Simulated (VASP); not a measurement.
# NaCl (Pm-3m) in VASP: a series of runs, part 2 of 2

VASP 6.6.1. Earlier steps stand in the parts before.

### Step 4. Dielectric tensor, PBEsol

Contents of INCAR:

```
ALGO = Normal
EDIFF = 1E-8
ENCUT = 520
GGA = PS
ISIF = 2
ISMEAR = 0
LASPH = True
LCHARG = False
LEPSILON = True
LREAL = False
LWAVE = False
NELM = 100
PREC = Accurate
SIGMA = 0.01
```

Contents of KPOINTS:

```
k-points
0
Gamma
  8 8 8
```

Contents of POSCAR:

```
NaCl
1.0
    3.5021900000      0.0000000000      0.0000000000
    0.0000000000      3.5021900000      0.0000000000
    0.0000000000      0.0000000000      3.5021900000
Cl Na
1 1
Direct
    0.5000000000      0.5000000000      0.5000000000
    0.0000000000      0.0000000000      0.0000000000
```

Potentials or basis: VASP PAW PBE potentials, release 64 (Cl, Na_pv).

The run is started by

```bash
cat potpaw_PBE.64/Cl/POTCAR potpaw_PBE.64/Na_pv/POTCAR > POTCAR
mpirun -np 1 vasp_std > vasp.out
```

OUTCAR:

```text
EDIFF = 1E-8
   ENCUT = 520
   GGA = PS
   ISIF = 2
   ISMEAR = 0
   LASPH = True
   LEPSILON = True
   LREAL = False
   NELM = 100
   PREC = Accurate

 ion  position               nearest neighbor table
   1  0.500  0.500  0.500-
   2  0.000  0.000  0.000-

  LATTYP: Found a simple cubic cell.
 ALAT       =     3.5021900000

  Lattice vectors:

 A1 = (   3.5021900000,   0.0000000000,   0.0000000000)
 A2 = (   0.0000000000,   3.5021900000,   0.0000000000)
 A3 = (   0.0000000000,   0.0000000000,   3.5021900000)

Analysis of symmetry for initial positions (statically):
=====================================================================
 Subroutine PRICEL returns:
 Original cell was already a primitive cell.

 Routine SETGRP: Setting up the symmetry group for a
 simple cubic supercell.

 Subroutine GETGRP returns: Found 48 space group operations
 (whereof 48 operations were pure point group operations)
 out of a pool of 48 trial point group operations.

The static configuration has the point symmetry O_h .

Analysis of symmetry for dynamics (positions and initial velocities):
[... 553 lines left out ...]
  ---------------------------------------------------
  free energy    TOTEN  =        -0.23275561 eV

  energy without entropy =       -0.23275561

------------------------ aborting loop because EDIFF is reached ----------------------------------------

 PIEZOELECTRIC TENSOR FIELD DIRECTION 3  (e Angst)
 -----------------------------------------------------------------------------
    -0.00025  0.00000 -0.00000           ( -0.00000  0.00000  0.00000)
     0.00000 -0.00025  0.00000           (  0.00000 -0.00000 -0.00000)
    -0.00000  0.00000 -0.00006           (  0.00000 -0.00000  0.00000)

 PIEZOELECTRIC TENSOR FIELD DIRECTION 3  (C/m^2)
 -----------------------------------------------------------------------------
    -0.00009  0.00000 -0.00000
     0.00000 -0.00009  0.00000
    -0.00000  0.00000 -0.00002

 MACROSCOPIC STATIC DIELECTRIC TENSOR (including local field effects in DFT)
 ------------------------------------------------------
           2.751347     0.000000     0.000000
          -0.000000     2.751347     0.000000
          -0.000000    -0.000000     2.751347
 ------------------------------------------------------

 PIEZOELECTRIC TENSOR (including local field effects)  for field in x, y, z        (e  Angst)
          XX          YY          ZZ          XY          YZ          ZX
  --------------------------------------------------------------------------------
  x     0.00000     0.00000     0.00000     0.00000     0.00000     0.00000
  y     0.00000     0.00000     0.00000     0.00000     0.00000     0.00000
  z     0.00000     0.00000     0.00000     0.00000     0.00000     0.00000

 PIEZOELECTRIC TENSOR (including local field effects)  for field in x, y, z        (C/m^2)
          XX          YY          ZZ          XY          YZ          ZX
  --------------------------------------------------------------------------------
  x     0.00000     0.00000     0.00000     0.00000     0.00000     0.00000
  y     0.00000     0.00000     0.00000     0.00000     0.00000     0.00000
  z     0.00000     0.00000     0.00000     0.00000     0.00000     0.00000

 BORN EFFECTIVE CHARGES (including local field effects) (in |e|, cummulative output)
 ---------------------------------------------------------------------------------
 ion    1
    1    -1.18867     0.00000     0.00000
    2     0.00000    -1.18867     0.00000
    3     0.00000     0.00000    -1.18867
 ion    2
    1     1.18867    -0.00000     0.00000
    2    -0.00000     1.18867    -0.00000
    3     0.00000    -0.00000     1.18867
```

stdout:

```text
POSCAR found type information on POSCAR ClNa
 POSCAR found :  2 types and       2 ions
 scaLAPACK will be used
 -----------------------------------------------------------------------------
|                                                                             |
[... 28 lines left out ...]
 dielectric tensor                  component  3 :    -0.074    -0.083     3.565
 Linear response to external field, progress :
  Direction:   1
 dielectric tensor                  component  1 :     2.751    -0.112    -0.092
 Linear response to external field, progress :
  Direction:   2
 dielectric tensor                  component  2 :    -0.112     2.751    -0.091
 Linear response to external field, progress :
  Direction:   3
 dielectric tensor                  component  3 :    -0.091    -0.112     2.751
 Born effective charges drift removed
```

Run time: 2.1 min. Hardware: 1 thread of AMD EPYC 9R14 (Zen 4), shared host; peak memory 0.2 GiB.

Results:

| Item | Value |
| --- | --- |
| Band gap on the k mesh | 3.84 eV (least direct gap 4.34 eV) |
| Electronic dielectric tensor (diagonal) | 2.75 |
| Born charges (mean of the diagonal) | Cl -1.19; Na +1.19 e |

Levels at points of the mesh, in eV from the valence-band top:
| k point | band 5 | band 6 | band 7 | band 8 | band 9 | band 10 |
| --- | --- | --- | --- | --- | --- | --- |
| (0.00, 0.00, 0.00) | -0.50 | -0.50 | -0.50 | 3.84 | 8.41 | 8.41 |
| (0.50, 0.00, 0.00) | -3.00 | -0.26 | -0.26 | 6.74 | 8.49 | 10.38 |
| (0.50, 0.50, 0.00) | -2.31 | -2.31 | 0.00 | 5.43 | 9.73 | 10.87 |
| (0.50, 0.50, 0.50) | -1.88 | -1.88 | -1.88 | 6.97 | 6.97 | 6.97 |

Electronic dielectric tensor:
```
2.75 0.00 0.00
0.00 2.75 0.00
0.00 0.00 2.75
```

Born effective charge tensors (e):
atom 1, Cl
```
-1.19  0.00  0.00
 0.00 -1.19  0.00
 0.00  0.00 -1.19
```
atom 2, Na
```
1.19 0.00 0.00
0.00 1.19 0.00
0.00 0.00 1.19
```

Caveat: the PAW data sets were made with another functional, which shifts forces and pressure a little.

### Step 5. Elastic constants, PBEsol

Contents of INCAR:

```
SYSTEM = NaCl
PREC = Accurate ; ENCUT = 600
EDIFF = 1E-8 ; ISMEAR = 0
SIGMA = 0.01 ; LREAL = .FALSE.
LASPH = .TRUE. ; NELM = 80
ALGO = Normal ; ISIF = 3
LWAVE = .FALSE. ; LCHARG = .TRUE.
GGA = PS ; IBRION = 6
NFREE = 2 ; POTIM = 0.015
NSW = 1
```

Contents of KPOINTS:

```
regular mesh
0
G
  6 6 6
  0 0 0
```

POSCAR is that of step 4.

The run is started by

```bash
cat potpaw_PBE.64/Cl/POTCAR potpaw_PBE.64/Na_pv/POTCAR > POTCAR
mpirun -np 1 vasp_std > vasp.out
```

Wall time 2.6 min (1 thread of AMD EPYC 9R14 (Zen 4), shared host); peak memory 0.18 GiB.

Results (log left out):

| Quantity | Value |
| --- | --- |
| Elastic constants C11, C12, C44 | 72, -1, -2 GPa |
| Voigt bulk modulus | 23 GPa |
| Highest phonon frequency at Γ, LO-TO splitting left out | 73 cm⁻¹ |

Phonon frequencies in cm⁻¹ (negative: imaginary):
```csv
q point,frequencies
"(0.000, 0.000, 0.000)",-1 -1 -1 73 73 73
```

Elastic tensor in Voigt notation (GPa, in the Cartesian axes of the cell as first typed):
```
72 -1 -1  0  0  0
-1 72 -1  0  0  0
-1 -1 72  0  0  0
 0  0  0 -2  0  0
 0  0  0  0 -2  0
 0  0  0  0  0 -2
```

Clamped-ion elastic tensor (GPa):
```
72 -1 -1  0  0  0
-1 72 -1  0  0  0
-1 -1 72  0  0  0
 0  0  0 -2  0  0
 0  0  0  0 -2  0
 0  0  0  0  0 -2
```

Note on the elastic constants: the cell is under a tension of 1.2 GPa (a pressure of −1.2 GPa), the mean of the first three numbers on OUTCAR's first "in kB" line. With IBRION = 6, VASP's tables follow a convention in which the nine constants of the upper-left block (C11, C12, …, C33) lack the cell's pressure, while stability, moduli and sound speeds follow from the slopes of stress against strain, which include it. So 1.2 GPa was taken from those nine, and the others, such as C44, are unchanged. That makes C11 72 GPa in place of 73, and the Voigt bulk modulus 23 GPa in place of 24.

Caveat: the cell is under stress, which shifts elastic constants; the elastic tensor has a negative eigenvalue, so either the cell is unstable as it stands or the mesh is too thin; the PAW data sets were made with another functional, which shifts forces and pressure a little.

### Step 6. Summary

| task | level | potentials or basis | k mesh | cutoff (eV) | ions in elastic constants | gap on the mesh (eV) |
| --- | --- | --- | --- | --- | --- | --- |
| vibrations by perturbation theory | PBEsol | VASP PAW PBE potentials, release 64 (Cl, Na_pv) | 6 × 6 × 6 | 520 | - | - |
| dielectric tensor | LDA | VASP PAW LDA potentials, release 64 (Cl, Na_pv) | 8 × 8 × 8 | 520 | - | 3.61 |
| dielectric tensor | PBEsol | VASP PAW PBE potentials, release 64 (Cl, Na_pv) | 8 × 8 × 8 | 520 | - | 3.84 |
| elastic constants | PBEsol | VASP PAW PBE potentials, release 64 (Cl, Na_pv) | 6 × 6 × 6 | 600 | relaxed | - |

Alike in all rows: no spin polarisation; cell as given; smearing gaussian 0.01 eV.

Caveats: the PAW data sets were made with another functional, which shifts forces and pressure a little (at least some runs); the cell stands under pressure or tension, which shifts response properties (at least some runs); the cell is under stress, which shifts elastic constants (at least some runs); the elastic tensor has a negative eigenvalue, so either the cell is unstable as it stands or the mesh is too thin (at least some runs).

Absolute energies hang on the potentials; compare differences alone.
